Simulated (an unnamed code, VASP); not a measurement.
Si: VASP beside the unnamed code

Contents of POSCAR:

```
Si
1.0
   -3.3254442900      3.3254442900      1.9223856600
    3.3254442900     -3.3254442900      1.9223856600
    3.3254442900      3.3254442900     -1.9223856600
Si
4
Direct
    0.8211989400      0.1788010600      0.0000000000
    0.1788010600      0.8211989400      0.0000000000
    0.8211989400      0.8211989400      0.6423978800
    0.1788010600      0.1788010600      0.3576021200
```

File INCAR.step1:

```
SYSTEM = Si
ALGO     = Normal         ! electronic algorithm
EDIFF    = 1E-5           ! SCF threshold, eV
ENCUT    = 520            ! plane-wave cutoff, eV
GGA      = PE             ! functional
ISIF     = 2              ! what is computed and relaxed
ISMEAR   = 0              ! smearing method
KPAR     = 2            
LASPH    = .True.         ! aspherical terms in the spheres
LCHARG   = .False.        ! write CHGCAR
LREAL    = .False.        ! projectors in reciprocal space
LWAVE    = .True.         ! write WAVECAR
NBANDS   = 16             ! bands
NELM     = 100            ! most SCF steps
PREC     = Accurate       ! precision mode
SIGMA    = 0.01           ! smearing width, eV
```

INCAR.step2

```
SYSTEM = Si
ALGO     = Normal         ! electronic algorithm
EDIFF    = 1E-7           ! SCF threshold, eV
ENCUT    = 520            ! plane-wave cutoff, eV
GGA      = PE             ! functional
HFSCREEN = 0.2079         ! screening, 1/A
ISIF     = 2              ! what is computed and relaxed
ISMEAR   = 0              ! smearing method
ISTART   = 1            
KPAR     = 2            
LASPH    = .True.         ! aspherical terms in the spheres
LCHARG   = .False.        ! write CHGCAR
LHFCALC  = .True.         ! exact exchange
LREAL    = .False.        ! projectors in reciprocal space
LWAVE    = .False.        ! write WAVECAR
NBANDS   = 16             ! bands
NELM     = 100            ! most SCF steps
PREC     = Accurate       ! precision mode
PRECFOCK = Normal       
SIGMA    = 0.01           ! smearing width, eV
```

KPOINTS

```
k-points
0
Gamma
  6 6 6
  0 0 0
```

The input input:

```
crystal:
  lattice:
    - [-3.32544429, 3.32544429, 1.92238566]
    - [3.32544429, -3.32544429, 1.92238566]
    - [3.32544429, 3.32544429, -1.92238566]
  atoms:
    - { symbol: Si, position: [0.82119894, 0.17880106, 0.0] }
    - { symbol: Si, position: [0.17880106, 0.82119894, 0.0] }
    - { symbol: Si, position: [0.82119894, 0.82119894, 0.64239788] }
    - { symbol: Si, position: [0.17880106, 0.17880106, 0.35760212] }
kpoints:
  mp_grid: { grid: [6, 6, 6] }
  band_path:
    path:
      - [0.0, 0.0, 0.0]
      - [0.0, 0.0, 0.5]
      - [-0.5, 0.5, 0.5]
      - [0.3335452363, 0.3335452363, -0.3335452363]
      - [-0.3335452363, 0.6664547637, 0.3335452363]
      - [0.25, 0.25, 0.25]
      - [0.0, 0.5, 0.0]
    npoints: 1
hamiltonian:
  xc: hse06
scf:
  occupations: { method: fixed }
  n_extra_bands: 5
output:
  forces: true
  stress: true
  eigenvalues: true
  write_density: true
  write_potential: true
  elf: true
  volumetric_format: npy
```

Alike in both runs: functional HSE06; k mesh 6 × 6 × 6; no spin polarisation.

|  | VASP | unnamed code |
| --- | --- | --- |
| version | VASP 6.6.1 | unnamed code |
| potentials or method | VASP PAW PBE potentials, release 64 (Si) | unnamed-code PAW |
| plane-wave cutoff (eV) | 520 | 420 |
| occupations | gaussian, width 0.01 eV | fixed |
| valence electrons in the cell | 16 | 16 |
| task | single point | band structure |

The unnamed code gave:

```
gap on the k mesh at the Fermi level (eV)                     : 0.79
least direct gap on the mesh (eV)                             : 0.94
pressure (GPa)                                                : 0.0
traceless stress, the component that is largest in VASP (GPa) : 0.07
rms of the force components (eV/Å)                            : 0.013
```

**Question.** Estimate VASP's values.

**Answer.** gap on the k mesh at the Fermi level (eV): 0.80; least direct gap on the mesh (eV): 0.95; pressure (GPa): -0.3; traceless stress, the component that is largest in VASP (GPa): 0.05; rms of the force components (eV/Å): 0.015.

Atom by atom the forces differ by 0.002 eV/Å (rms over components).

Run times:

|  | VASP | unnamed code |
| --- | --- | --- |
| wall time | not given | 26 s |
| run on | 2 cores (one MPI rank each) | 2 threads |
| processor | Intel Xeon Platinum 8259CL (Skylake/Cascade Lake) | AMD EPYC 7R13 (Zen 3) |
| GPUs | none | 1 NVIDIA H100 GPU |
| launch command | `mpirun -np 2 vasp_std > vasp.out` | not recorded |

Each time is that of a single run on a host shared with other jobs, which can slow it. A time includes anything else that the run computed. The unnamed code was a development build. These times show the scale of the cost.
